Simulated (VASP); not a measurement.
# W5CO in VASP: relaxation of the atoms with PBEsol

Aim: the relaxation of the atoms of W5CO with PBEsol.

All numbers are computed with VASP 6.6.1; they aren't measurements. Logs are shortened: lines on timing, memory, paths and dates and some standing lists are left out, and cuts for length are marked.

## 1. The cell of the first run

The cell holds a slab with vacuum, 7 atoms: a = 3.154 Å, b = 3.154 Å, c = 26.459 Å, α = 90.00°, β = 90.00°, γ = 90.00°.

## 2. Relaxation of the atoms, PBEsol

INCAR

```
PREC = Accurate
ENCUT = 520
EDIFF = 1E-6
ISMEAR = 0
SIGMA = 0.1
LREAL = F
LASPH = T
NELM = 60
ALGO = Normal
ISIF = 2
LWAVE = F
LCHARG = F
LDIPOL = T
IDIPOL = 3
DIPOL = 0.5 0.5 0.498
GGA = PS
IBRION = 2
NSW = 90
EDIFFG = -0.03
KPAR = 2
```

KPOINTS

```
regular mesh
0
Gamma
  9 9 1
```

POSCAR

```
W5CO
1.0
    3.1543602814      0.0000000000      0.0000000000
    0.0000000000      3.1543602814      0.0000000000
    0.0000000000      0.0000000000     26.4587205627
W C O
5 1 1
Selective dynamics
Direct
    0.5000000000      0.5000000000      0.3212551408  F F F
    0.0000000000      0.0000000000      0.3808642265  F F F
    0.5000000000      0.5000000000      0.4391728918  T T T
    0.0000000000      0.0000000000      0.5005591479  T T T
    0.5000000000      0.5000000000      0.5533457030  T T T
    0.0000000000      0.5000000000      0.6236438867  T T T
    0.0000000000      0.5000000000      0.6671078175  T T T
```

Potentials or basis: VASP PAW PBE potentials, release 64 (W_sv, C, O).

Started as:

```sh
> cat potpaw_PBE.64/W_sv/POTCAR potpaw_PBE.64/C/POTCAR potpaw_PBE.64/O/POTCAR > POTCAR
> mpirun -np 2 vasp_std > vasp.out
```

OUTCAR:

```text
PREC = Accurate
   ENCUT = 520
   EDIFF = 1E-6
   ISMEAR = 0
   LREAL = F
   LASPH = T
   NELM = 60
   ISIF = 2
   GGA = PS
   IBRION = 2
   NSW = 90
   EDIFFG = -0.03

 ion  position               nearest neighbor table
   1  0.500  0.500  0.321-   2 2.73   2 2.73   2 2.73   2 2.73   3 3.12
   2  0.000  0.000  0.381-   3 2.71   3 2.71   3 2.71   3 2.71   1 2.73   1 2.73   1 2.73   1 2.73
                             4 3.17
   3  0.500  0.500  0.439-   2 2.71   2 2.71   2 2.71   2 2.71   4 2.76   4 2.76   4 2.76   4 2.76
                             5 3.02   1 3.12
   4  0.000  0.000  0.501-   5 2.63   5 2.63   5 2.63   5 2.63   3 2.76   3 2.76   3 2.76   3 2.76
                             2 3.17
   5  0.500  0.500  0.553-   6 2.44   6 2.44   4 2.63   4 2.63   4 2.63   4 2.63   3 3.02
   6  0.000  0.500  0.624-   7 1.15   5 2.44   5 2.44
   7  0.000  0.500  0.667-   6 1.15

  LATTYP: Found a simple tetragonal cell.
 ALAT       =     3.1543602814
 C/A-ratio  =     8.3879830464

  Lattice vectors:

 A1 = (   3.1543602814,   0.0000000000,   0.0000000000)
 A2 = (   0.0000000000,   3.1543602814,   0.0000000000)
 A3 = (   0.0000000000,   0.0000000000,  26.4587205627)

Analysis of symmetry for initial positions (statically):
=====================================================================
 Subroutine PRICEL returns:
 Original cell was already a primitive cell.

 Routine SETGRP: Setting up the symmetry group for a
 simple tetragonal supercell.

 Subroutine GETGRP returns: Found  4 space group operations
 (whereof  4 operations were pure point group operations)
 out of a pool of 16 trial point group operations.

The static configuration has the point symmetry C_2v.

Analysis of symmetry for dynamics (positions and initial velocities):
=====================================================================
 Subroutine PRICEL returns:
 Original cell was already a primitive cell.

 Routine SETGRP: Setting up the symmetry group for a
 simple tetragonal supercell.

 Subroutine GETGRP returns: Found  4 space group operations
 (whereof  4 operations were pure point group operations)
 out of a pool of 16 trial point group operations.

The dynamic configuration has the point symmetry C_2v.

Analysis of constrained symmetry for selective dynamics:
=====================================================================
 Subroutine PRICEL returns:
[... 207 lines left out ...]

 number of electron      79.9999998 magnetization

 E-fermi :  -0.3304     XC(G=0):  -5.7418

 val. band max:       -0.3423865813   @ k =   0.4444   0.0000   0.0000
 cond. band min:      -0.3290504269   @ k =   0.3333   0.2222   0.0000
 fundamental gap:      0.0133361545
 Fermi energy:        -0.3303583115

 k-point     1 :       0.0000    0.0000    0.0000
  band No.  band energies     occupation
      1     -74.3672      2.00000
      2     -74.3060      2.00000
      3     -74.2462      2.00000
      4     -74.0865      2.00000
      5     -74.0451      2.00000
      6     -38.8093      2.00000
[... 1213 lines left out ...]
     47       2.5799      0.00000
     48       2.8161      0.00000

 [... further k-points ...]
[... 5 lines left out ...]
  --------------------------------------------------------------------------------------
  -------------------------------------------------------------------------------------
  Total      -10.5100960     -5.8223710    -16.9487069      0.0000000      0.0000000      0.0000000
  in kB      -63.9625596    -35.4339058   -103.1467909      0.0000000      0.0000000      0.0000000
  external PRESSURE =     -67.5144187 kB  Pullay stress =       0.0000000 kB
[... 22 lines left out ...]
  FREE ENERGIE OF THE ION-ELECTRON SYSTEM (eV)
  ---------------------------------------------------
  free  energy   TOTEN  =       -79.2584261091 eV

  energy  without entropy=      -79.2128824945  energy(sigma->0) =      -79.23565430

 dipolmoment           0.000000      0.000000     -0.144948 electrons x Angstroem

--------------------------------------- Ionic step        3  -------------------------------------------

 number of electron      79.9999998 magnetization

------------------------ aborting loop because EDIFF is reached ----------------------------------------
[... 30 lines left out ...]
  FREE ENERGIE OF THE ION-ELECTRON SYSTEM (eV)
  ---------------------------------------------------
  free  energy   TOTEN  =       -80.3320272906 eV

  energy  without entropy=      -80.2872633452  energy(sigma->0) =      -80.30964532

[... ionic steps 4 to 25 ...]

--------------------------------------- Ionic step       26  -------------------------------------------

 number of electron      79.9999998 magnetization

------------------------ aborting loop because EDIFF is reached ----------------------------------------
[... 77 lines left out ...]
--------------------------------------- Ionic step       28  -------------------------------------------

 number of electron      79.9999998 magnetization

 dipolmoment           0.000000      0.000000      0.112549 electrons x Angstroem

 Free energy of the ion-electron system (eV)
  ---------------------------------------------------
  ext. energy  EPLUGINS =         0.00000000
  ---------------------------------------------------
  free energy    TOTEN  =       -80.54671018 eV

  energy without entropy =      -80.50364230  energy(sigma->0) =      -80.52517624

 E-fermi :   0.1915     XC(G=0):  -5.6887

 val. band max:        0.1885453050   @ k =   0.4444   0.1111   0.0000
 cond. band min:       0.1938833619   @ k =  -0.1111   0.3333   0.0000
 fundamental gap:      0.0053380569
 Fermi energy:         0.1915137115

 k-point     1 :       0.0000    0.0000    0.0000
  band No.  band energies     occupation
      1     -73.8810      2.00000
      2     -73.8072      2.00000
      3     -73.6566      2.00000
      4     -73.5841      2.00000
      5     -73.5084      2.00000
      6     -38.3208      2.00000
[... 1213 lines left out ...]
     47       3.1795      0.00000
     48       3.3395      0.00000

 [... further k-points ...]

------------------------ aborting loop because EDIFF is reached ----------------------------------------

 vacuum level on the upper side and lower side of the slab       (xc-potential included)         0.926        -1.080

  FORCE on cell =-STRESS in cart. coord.  units (eV):
  Direction    XX          YY          ZZ          XY          YZ          ZX
  --------------------------------------------------------------------------------------
  -------------------------------------------------------------------------------------
  Total       -9.4796518     -5.6960849     -2.4903090      0.0000000      0.0000000      0.0000000
  in kB      -57.6914610    -34.6653511    -15.1555737      0.0000000      0.0000000      0.0000000
  external PRESSURE =     -35.8374619 kB  Pullay stress =       0.0000000 kB
[... 22 lines left out ...]
  FREE ENERGIE OF THE ION-ELECTRON SYSTEM (eV)
  ---------------------------------------------------
  free  energy   TOTEN  =       -80.5467101764 eV

  energy  without entropy=      -80.5036423032  energy(sigma->0) =      -80.52517624

 reached required accuracy - stopping structural energy minimisation

 vacuum level on the upper side and lower side of the slab         6.596         4.552
```

CONTCAR:

```text
W5CO
   1.00000000000000
     3.1543602813999998    0.0000000000000000    0.0000000000000000
     0.0000000000000000    3.1543602813999998    0.0000000000000000
     0.0000000000000000    0.0000000000000000   26.4587205627000017
  W               C               O
     5     1     1
Selective dynamics
Direct
     0.5000000000000000    0.5000000000000000    0.3212551407999982   F   F   F
     0.0000000000000000    0.0000000000000000    0.3808642265000017   F   F   F
     0.5000000000000000    0.5000000000000000    0.4392439322170464   T   T   T
     0.0000000000000000    0.0000000000000000    0.5001268549498935   T   T   T
     0.5000000000000000    0.5000000000000000    0.5572158884177797   T   T   T
     0.0000000000000000    0.5000000000000000    0.6177040174950276   T   T   T
     0.0000000000000000    0.5000000000000000    0.6622300758112727   T   T   T

  0.00000000E+00  0.00000000E+00  0.00000000E+00
  0.00000000E+00  0.00000000E+00  0.00000000E+00
  0.00000000E+00  0.00000000E+00  0.00000000E+00
  0.00000000E+00  0.00000000E+00  0.00000000E+00
  0.00000000E+00  0.00000000E+00  0.00000000E+00
  0.00000000E+00  0.00000000E+00  0.00000000E+00
  0.00000000E+00  0.00000000E+00  0.00000000E+00
```

Run time: 31 min. Hardware: 2 MPI ranks of Intel Xeon 6975P-C (Granite Rapids), shared host; peak memory 0.49 GiB.

What came out:

* Free energy: -80.5467 eV
* Energy gained by relaxing: 43.5 meV/atom
* Ionic steps: 28
* Band gap on the k mesh: zero (bands 40 and 41 overlap by 1.51 eV)

Step by step:
```
step  energy change (eV)  largest force on free atoms (eV/Å)  pressure (GPa)
   1              0.0000                              3.1926           -2.78
   2              0.9835                              9.3889           -6.75
   3             -0.0901                              2.5123           -4.08
   4             -0.1987                              1.5092           -4.58
   5             -0.2460                              1.1360           -4.56
   6             -0.1540                              5.5759           -3.09
   7             -0.2569                              0.8959           -4.22
   8             -0.2836                              0.3611           -4.22
   9             -0.2851                              0.4121           -4.21
  10             -0.2947                              0.2609           -4.18
  11             -0.2970                              0.3021           -4.15
  12             -0.2876                              1.3296           -4.47
  13             -0.2974                              0.1071           -4.21
  14             -0.2983                              0.0929           -4.17
  15             -0.3002                              0.1131           -4.06
  16             -0.3009                              0.2571           -3.84
  17             -0.3012                              0.2094           -3.91
  18             -0.3017                              0.1964           -3.90
  19             -0.3028                              0.1907           -3.85
  20             -0.3032                              0.4897           -3.76
  21             -0.3033                              0.3858           -3.79
  22             -0.3037                              0.3286           -3.76
  23             -0.3044                              0.1527           -3.66
  24             -0.3041                              0.2617           -3.45
  25             -0.3046                              0.0714           -3.58
  26             -0.3046                              0.0670           -3.59
  27             -0.3047                              0.0543           -3.59
  28             -0.3048                              0.0281           -3.58
```

Final structure:
```yaml
crystal:
  lattice:
    - [3.15436, 0.00000, 0.00000]
    - [0.00000, 3.15436, 0.00000]
    - [0.00000, 0.00000, 26.45872]
  atoms:
    - { symbol: W, position: [0.50000, 0.50000, 0.32126] }
    - { symbol: W, position: [0.00000, 0.00000, 0.38086] }
    - { symbol: W, position: [0.50000, 0.50000, 0.43924] }
    - { symbol: W, position: [0.00000, 0.00000, 0.50013] }
    - { symbol: W, position: [0.50000, 0.50000, 0.55722] }
    - { symbol: C, position: [0.00000, 0.50000, 0.61770] }
    - { symbol: O, position: [0.00000, 0.50000, 0.66223] }
```

Caveat: the PAW data sets were made with another functional, which shifts forces and pressure a little; spin-orbit coupling is left out, which moves the levels of the heavy elements.
